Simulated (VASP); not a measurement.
Here is a VASP 6.6.1 calculation.

The input INCAR:

```
  PREC = Accurate
  ENCUT = 520
  EDIFF = 1E-6
  ISMEAR = -1
  SIGMA = 0.05
  LREAL = False
  LASPH = True
  NELM = 150
  ALGO = Normal
  ISIF = 2
  LWAVE = False
  LCHARG = False
  ISPIN = 2
  MAGMOM = 4 0
  LORBIT = 11
  LMAXMIX = 4
  GGA = PE
  NBANDS = 20
```

File KPOINTS:

```
regular mesh
0
Gamma
  13 13 13
```

File POSCAR:

```
MnO
1.0
    0.0000000000      2.1978370907      2.2641007882
    2.1978370907      0.0000000000      2.2641007882
    2.1978370907      2.1978370907      0.0000000000
Mn O
1 1
Direct
    0.0000000000      0.0000000000      0.0000000000
    0.5000000000      0.5000000000      0.5000000000
```

Potentials or basis: VASP PAW PBE potentials, release 64 (Mn_pv, O).

Run with:

```bash
$ cat potpaw_PBE.64/Mn_pv/POTCAR potpaw_PBE.64/O/POTCAR > POTCAR
$ mpirun -np 1 vasp_std > vasp.out
```

(1) Estimate the pressure.

(2) Estimate the site moments.

Answers

(1) 0.3 GPa.

(2) Mn +4.31; O +0.20 μB.

Caveat: a cell with one magnetic atom can't hold antiferromagnetic order, which such compounds often take.

Run time: the PBE single point behind this (2 atoms in its input) needed 3.1 min on one MPI rank of Intel Xeon Platinum 8375C (Ice Lake). The host was shared, so the time is rough.
